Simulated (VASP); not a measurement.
# Ga (Pm-3m) in VASP: relaxation of cell and atoms with PBEsol

Aim: the relaxation of cell and atoms of Ga with PBEsol.

Program: VASP 6.6.1. These are calculated values, not measurements. Logs are shortened: lines on timing, memory, paths and dates and some standing lists are left out, and cuts for length are marked.

**1. The cell of the first run**

Symmetry: Pm-3m, No. 221, cubic system. Conventional cell: a = 2.738 Å, b = 2.738 Å, c = 2.738 Å, α = 90.00°, β = 90.00°, γ = 90.00°. Within 3.6 Å of Ga (site symmetry m-3m) lie 6 Ga at 2.74 Å.

This isn't the form of Ga at room conditions, which is orthorhombic.

**2. Relaxation of cell and atoms, PBEsol**

Input file INCAR:

```
PREC = Accurate
ENCUT = 500
EDIFF = 1E-7
ISMEAR = -1
SIGMA = 0.1
LREAL = False
LASPH = True
NELM = 120
ALGO = Normal
ISIF = 3
LWAVE = False
LCHARG = False
GGA = PS
IBRION = 2
NSW = 60
EDIFFG = -0.005
GGA_COMPAT = False
NELMIN = 4
```

Input file KPOINTS:

```
Automatic mesh
0
Gamma
  15 15 15
```

Input file POSCAR:

```
Ga
1.0
    2.7377415812      0.0000000000      0.0000000000
    0.0000000000      2.7377415812      0.0000000000
    0.0000000000      0.0000000000      2.7377415812
Ga
1
Direct
    0.0000000000      0.0000000000      0.0000000000
```

Potentials or basis: VASP PAW PBE potentials, release 64 (Ga_d).

On the command line:

```sh
$ cat potpaw_PBE.64/Ga_d/POTCAR > POTCAR
$ mpirun -np 1 vasp_std > vasp.out
```

OUTCAR:

```text
PREC = Accurate
   ENCUT = 500
   EDIFF = 1E-7
   ISMEAR = -1
   LREAL = False
   LASPH = True
   NELM = 120
   ISIF = 3
   GGA = PS
   IBRION = 2
   NSW = 60
   EDIFFG = -0.005
   NELMIN = 4

 ion  position               nearest neighbor table
   1  0.000  0.000  0.000-

  LATTYP: Found a simple cubic cell.
 ALAT       =     2.7377415812

  Lattice vectors:

 A1 = (   2.7377415812,   0.0000000000,   0.0000000000)
 A2 = (   0.0000000000,   2.7377415812,   0.0000000000)
 A3 = (   0.0000000000,   0.0000000000,   2.7377415812)

Analysis of symmetry for initial positions (statically):
=====================================================================
 Subroutine PRICEL returns:
 Original cell was already a primitive cell.

 Routine SETGRP: Setting up the symmetry group for a
 simple cubic supercell.

 Subroutine GETGRP returns: Found 48 space group operations
 (whereof 48 operations were pure point group operations)
 out of a pool of 48 trial point group operations.

The static configuration has the point symmetry O_h .

Analysis of symmetry for dynamics (positions and initial velocities):
=====================================================================
 Subroutine PRICEL returns:
 Original cell was already a primitive cell.

 Routine SETGRP: Setting up the symmetry group for a
 simple cubic supercell.

 Subroutine GETGRP returns: Found 48 space group operations
 (whereof 48 operations were pure point group operations)
 out of a pool of 48 trial point group operations.

The dynamic configuration has the point symmetry O_h .

 Subroutine INISYM returns: Found 48 space group operations
 (whereof 48 operations are pure point group operations),
 and found     1 'primitive' translations

----------------------------------------------------------------------------------------

                                     Primitive cell

  volume of cell :      20.5200

  direct lattice vectors                    reciprocal lattice vectors
     2.737741581  0.000000000  0.000000000     0.365264569  0.000000000  0.000000000
     0.000000000  2.737741581  0.000000000     0.000000000  0.365264569  0.000000000
     0.000000000  0.000000000  2.737741581     0.000000000  0.000000000  0.365264569

  length of vectors
     2.737741581  2.737741581  2.737741581     0.365264569  0.365264569  0.365264569

  position of ions in fractional coordinates (direct lattice)
     0.000000000  0.000000000  0.000000000

  ion indices of the primitive-cell ions
   primitive index   ion index
                 1           1

----------------------------------------------------------------------------------------

 KPOINTS: Automatic mesh

Automatic generation of k-mesh.
 Grid dimensions read from file:
 generate k-points for:   15   15   15

 Generating k-lattice:

  Cartesian coordinates                     Fractional coordinates (reciprocal lattice)
     0.024350971  0.000000000  0.000000000     0.066666667  0.000000000  0.000000000
     0.000000000  0.024350971  0.000000000     0.000000000  0.066666667  0.000000000
     0.000000000  0.000000000  0.024350971     0.000000000  0.000000000  0.066666667

  Length of vectors
     0.024350971  0.024350971  0.024350971

  Shift w.r.t. Gamma in fractional coordinates (k-lattice)
     0.000000000  0.000000000  0.000000000

 Subroutine IBZKPT returns following result:
 ===========================================

 Found    120 irreducible k-points:

 Following reciprocal coordinates:
            Coordinates               Weight
  0.000000  0.000000  0.000000      1.000000
  0.066667  0.000000  0.000000      6.000000
  0.133333  0.000000  0.000000      6.000000
  0.200000  0.000000  0.000000      6.000000
  0.266667  0.000000  0.000000      6.000000
  0.333333  0.000000  0.000000      6.000000
[... 16 lines left out ...]
  0.266667  0.200000  0.000000     24.000000
  0.333333  0.200000  0.000000     24.000000
 [... further k-points ...]
   k-points           NKPTS =    120   k-points in BZ     NKDIM =    120   number of bands    NBANDS=     10
   number of dos      NEDOS =    301   number of ions     NIONS =      1
   total plane-waves  NPLWV =   8000
   dimension x,y,z NGX =    20 NGY =   20 NGZ =   20
   dimension x,y,z NGXF=    40 NGYF=   40 NGZF=   40
   ions per type =               1
   NGX,Y,Z   is equivalent  to a cutoff of  12.14, 12.14, 12.14 a.u.
   NGXF,Y,Z  is equivalent  to a cutoff of  24.29, 24.29, 24.29 a.u.
 SYSTEM =  unknown system
   PREC   = accura    normal or accurate (medium, high low for compatibility)
   ISTART =      0    job   : 0-new  1-cont  2-samecut
   ICHARG =      2    charge: 1-file 2-atom 10-const
   ISPIN  =      1    spin polarized calculation?
   LNONCOLLINEAR =      F non collinear calculations
   LSORBIT =      F    spin-orbit coupling
   LASPH  =      T    aspherical Exc in radial PAW
   ENCUT  =  500.0 eV  36.75 Ry    6.06 a.u.   4.99  4.99  4.99*2*pi/ulx,y,z
   NELM   =    120;   NELMIN=  4; NELMDL= -5     # of ELM steps
   EDIFF  = 0.1E-06   stopping-criterion for ELM
   LREAL  =      F    real-space projection
   EDIFFG = -.5E-02   stopping-criterion for IOM
   NSW    =     60    number of steps for IOM
   IBRION =      2    ionic relax: 0-MD 1-quasi-New 2-CG
   NFREE  =      1    steps in history (QN), initial steepest desc. (CG)
   ISIF   =      3    stress and relaxation
   ISYM   =      2    0-nonsym 1-usesym 2-fastsym
   POTIM  = 0.5000    time-step for ionic-motion
   TEBEG  =    0.0;   TEEND  =   0.0 temperature during run
   PSTRESS=    0.0 pullay stress
   NELECT =      13.0000    total number of electrons
   NUPDOWN=      -1.0000    fix difference up-down
   EMIN   =  10.00;   EMAX   =-10.00  energy-range for DOS
   EFERMI =   0.00;   METHOD = LEGACY
   ISMEAR =    -1;   SIGMA  =   0.10  broadening in eV -4-tet -1-fermi 0-gaus
   EFERMI_NEDOS =   21; number of points for ismear=-14 and -15
   IALGO  =     38    algorithm
   IMIX   =      4    mixing-type and parameters
     AMIX     =   0.40;   BMIX     =  1.00
     AMIX_MAG =   1.60;   BMIX_MAG =  1.00
  volume/ion in A,a.u.               =      20.52       138.48
  Fermi-wavevector in a.u.,A,eV,Ry     =   1.406037  2.657025 26.897912  1.976941
  Thomas-Fermi vector in A             =   2.528438
   LORBIT       =      0    0 simple, 1 ext, 2 COOP (PROOUT), +10 PAW based schemes
   GGA     = PS    functional components
   LHFCALC =     F    Hartree Fock is set to
   AEXX    =    0.0000 exact exchange contribution
   IVDW    =     0    specifies the selected vdW correction
   LEPSILON=     F    determine dielectric tensor
   LRPA    =     F    only Hartree local field effects (RPA)
 conjugate gradient relaxation of ions
 non-spin polarized calculation
  energy-cutoff  :      500.00
  volume of cell :       20.52
 maximum number of plane-waves:       535
 NGX is ok and might be reduce to    20

--------------------------------------- Ionic step        1  -------------------------------------------

 number of electron      13.0000020 magnetization

 Free energy of the ion-electron system (eV)
  ---------------------------------------------------
  ext. energy  EPLUGINS =         0.00000000
  ---------------------------------------------------
  free energy    TOTEN  =        -3.25116178 eV

  energy without entropy =       -3.23513547  energy(sigma->0) =       -3.24314862

------------------------ aborting loop because EDIFF is reached ----------------------------------------

  FORCE on cell =-STRESS in cart. coord.  units (eV):
  Direction    XX          YY          ZZ          XY          YZ          ZX
  --------------------------------------------------------------------------------------
  -------------------------------------------------------------------------------------
  Total       -0.4860238     -0.4860238     -0.4860238     -0.0000000     -0.0000000     -0.0000000
  in kB      -37.9481656    -37.9481656    -37.9481656     -0.0000000     -0.0000000     -0.0000000
  external PRESSURE =     -37.9481656 kB  Pullay stress =       0.0000000 kB

 VOLUME and BASIS-vectors are now :
 -----------------------------------------------------------------------------
  energy-cutoff  :      500.00
  volume of cell :       20.52
      direct lattice vectors                 reciprocal lattice vectors
     2.737741581  0.000000000  0.000000000     0.365264569  0.000000000  0.000000000
     0.000000000  2.737741581  0.000000000     0.000000000  0.365264569  0.000000000
     0.000000000  0.000000000  2.737741581     0.000000000  0.000000000  0.365264569
[... 141 lines left out ...]
 POSITION                                       TOTAL-FORCE (eV/Angst)
 -----------------------------------------------------------------------------------
      2.66259      2.66259      2.66259         0.000000      0.000000      0.000000
 -----------------------------------------------------------------------------------
    total drift:                               -0.000000      0.000000      0.000000

  FREE ENERGIE OF THE ION-ELECTRON SYSTEM (eV)
  ---------------------------------------------------
  free  energy   TOTEN  =        -3.2723283839 eV

  energy  without entropy=       -3.2570995745  energy(sigma->0) =       -3.26471398

--------------------------------------- Ionic step        6  -------------------------------------------

 number of electron      12.9999993 magnetization

 Free energy of the ion-electron system (eV)
  ---------------------------------------------------
  ext. energy  EPLUGINS =         0.00000000
  ---------------------------------------------------
  free energy    TOTEN  =        -3.27233034 eV

  energy without entropy =       -3.25711903  energy(sigma->0) =       -3.26472469

 E-fermi :   5.0854     XC(G=0): -11.0820

 val. band max:        5.0309512612   @ k =   0.4667   0.4000   0.4000
 cond. band min:       5.1001943407   @ k =   0.4667   0.4667   0.0667
 fundamental gap:      0.0692430794
 Fermi energy:         5.0854234611

 k-point     1 :       0.0000    0.0000    0.0000
  band No.  band energies     occupation
      1     -10.0106      2.00000
      2     -10.0106      2.00000
      3      -9.4119      2.00000
      4      -9.4119      2.00000
      5      -9.4119      2.00000
      6      -5.8646      2.00000
      7      14.4917      0.00000
      8      14.4917      0.00000
      9      14.4917      0.00000
     10      17.4230      0.00000

 k-point     2 :       0.0667    0.0000    0.0000
  band No.  band energies     occupation
      1     -10.0086      2.00000
      2      -9.9934      2.00000
      3      -9.4191      2.00000
      4      -9.4191      2.00000
      5      -9.4113      2.00000
      6      -5.7701      2.00000
      7      13.0047      0.00000
      8      14.5915      0.00000
      9      14.5915      0.00000
     10      17.5021      0.00000
[... 274 lines left out ...]
 k-point    24 :       0.3333    0.2000    0.0000
  band No.  band energies     occupation
      1      -9.8934      2.00000
      2      -9.6319      2.00000
      3      -9.6318      2.00000
      4      -9.5284      2.00000
      5      -9.4560      2.00000
      6      -2.6313      2.00000
      7       5.0150      1.33833
      8      10.7419      0.00000
      9      17.6576      0.00000
     10      18.3474      0.00000

 [... further k-points ...]

------------------------ aborting loop because EDIFF is reached ----------------------------------------

  FORCE on cell =-STRESS in cart. coord.  units (eV):
  Direction    XX          YY          ZZ          XY          YZ          ZX
  --------------------------------------------------------------------------------------
  -------------------------------------------------------------------------------------
  Total        0.0025944      0.0025944      0.0025944     -0.0000000      0.0000000     -0.0000000
  in kB        0.2203953      0.2203953      0.2203953     -0.0000000      0.0000000     -0.0000000
  external PRESSURE =       0.2203953 kB  Pullay stress =       0.0000000 kB

 VOLUME and BASIS-vectors are now :
 -----------------------------------------------------------------------------
  energy-cutoff  :      500.00
  volume of cell :       18.86
      direct lattice vectors                 reciprocal lattice vectors
     2.661825654 -0.000000000 -0.000000000     0.375682006  0.000000000 -0.000000000
    -0.000000000  2.661825654 -0.000000000     0.000000000  0.375682006  0.000000000
     0.000000000 -0.000000000  2.661825654     0.000000000  0.000000000  0.375682006

 POSITION                                       TOTAL-FORCE (eV/Angst)
 -----------------------------------------------------------------------------------
      0.00000      0.00000      0.00000        -0.000000      0.000000      0.000000
 -----------------------------------------------------------------------------------
    total drift:                               -0.000000      0.000000      0.000000

  FREE ENERGIE OF THE ION-ELECTRON SYSTEM (eV)
  ---------------------------------------------------
  free  energy   TOTEN  =        -3.2723303423 eV

  energy  without entropy=       -3.2571190279  energy(sigma->0) =       -3.26472469

 reached required accuracy - stopping structural energy minimisation
```

Run time: 1.7 min. Hardware: 1 thread of Intel Xeon 8481C, shared host; peak memory 0.14 GiB.

Results:

| Quantity | Value |
| --- | --- |
| Free energy | -3.2723 eV |
| Relaxed volume | 18.86 Å³/atom |
| Relaxed cell | a = 2.662 Å, b = 2.662 Å, c = 2.662 Å, α = 90.00°, β = 90.00°, γ = 90.00° |
| Space group after relaxing (to 0.1 Å) | Pm-3m (No. 221) |
| Energy gained by relaxing | 21.2 meV/atom |
| Ionic steps | 6 |
| Pressure after relaxing | 0.0 GPa |
| Band gap on the k mesh | zero (an odd number of electrons rules out a gap without spin polarisation) |

Step by step:
| step | energy change (eV) | largest force (eV/Å) | pressure (GPa) | volume (Å³) |
| --- | --- | --- | --- | --- |
| 1 | 0.0000 | 0.0000 | -3.79 | 20.52 |
| 2 | -0.0206 | 0.0000 | -0.65 | 19.11 |
| 3 | -0.0212 | 0.0000 | -0.12 | 18.89 |
| 4 | -0.0212 | 0.0000 | 0.10 | 18.84 |
| 5 | -0.0212 | 0.0000 | -0.08 | 18.88 |
| 6 | -0.0212 | 0.0000 | 0.02 | 18.86 |

Final structure:
```cif
data_structure
_symmetry_space_group_name_H-M 'P 1'
_symmetry_Int_Tables_number 1
_cell_length_a 2.6618
_cell_length_b 2.6618
_cell_length_c 2.6618
_cell_angle_alpha 90.000
_cell_angle_beta 90.000
_cell_angle_gamma 90.000
_cell_volume 18.86
loop_
_atom_site_label
_atom_site_type_symbol
_atom_site_fract_x
_atom_site_fract_y
_atom_site_fract_z
_atom_site_occupancy
Ga1 Ga 0.00000 0.00000 0.00000 1
```

Caveat: the PAW data sets were made with another functional, which shifts forces and pressure a little.

The gap in the log of VASP goes by the Fermi energy; the results here count the filled bands.